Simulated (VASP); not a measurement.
Write the native input for VASP 6.6.1 that does the following.

```yaml
Task: single point
Functional: PBE
Potentials_or_basis: VASP PAW PBE potentials, release 64 (Nb_sv, H)
Cutoff: 520 eV
k_mesh: 3 × 3 × 3
Occupations: gaussian, width 0.05 eV
Spin: no spin polarisation
Dipole_correction: no
Further_INCAR_settings: LREAL = Auto; ALGO = Normal; EDIFF = 1e-06; NBANDS = 118
```

The structure of Nb16H (a cell with a defect) lies in POSCAR:

```
Nb16H
1.0
    6.6000000000      0.0000000000      0.0000000000
    0.0000000000      6.6000000000      0.0000000000
    0.0000000000      0.0000000000      6.6000000000
Nb H
16 1
Direct
    0.0001795455     -0.0012748485      0.0004574242
    0.5058204545     -0.0065098485      0.0004021212
    0.0001053030      0.5004843939      0.0004496970
   -0.0023633333     -0.0004287879      0.5004339394
    0.2443800000      0.2496242424      0.2564995455
    0.5057680303      0.5056113636      0.0003777273
    0.4983748485     -0.0003981818      0.5004224242
    0.7499274242      0.2495663636      0.2513369697
   -0.0024295455      0.4996928788      0.5004286364
    0.2517443939      0.7495998485      0.2503792424
    0.2444162121      0.2496474242      0.7444368182
    0.4983483333      0.4995995455      0.5004071212
    0.7525289394      0.7495862121      0.2504653030
    0.7500010606      0.2495742424      0.7495031818
    0.2517745455      0.7496153030      0.7504686364
    0.7525998485      0.7495930303      0.7503096970
    0.3751674242      0.2494748485      0.0005278788
```

These files were run (other wordings do the same):

INCAR

```
ALGO = Normal
EDIFF = 1E-6
ENCUT = 520
GGA = PE
ISIF = 2
ISMEAR = 0
LASPH = T
LCHARG = T
LELF = T
LREAL = Auto
LVHAR = T
LWAVE = F
NBANDS = 118
NELM = 100
PREC = Accurate
SIGMA = 0.05
```

KPOINTS

```
k-points
0
Gamma
  3 3 3
```

Potentials or basis: VASP PAW PBE potentials, release 64 (Nb_sv, H).

Command:

```console
$ cat potpaw_PBE.64/Nb_sv/POTCAR potpaw_PBE.64/H/POTCAR > POTCAR
$ mpirun -np 1 vasp_std > vasp.out
```

It gave:

```yaml
Pressure: 2.2 GPa
Largest_force: 0.014 eV/Å
Band_gap_on_the_k_mesh: zero (an odd number of electrons rules out a gap without spin polarisation)
```

Wall time 20 min on 1 thread of AMD EPYC 7R43 64-Core Processor (Zen 3), on a shared host, peak memory 0.47 GiB.
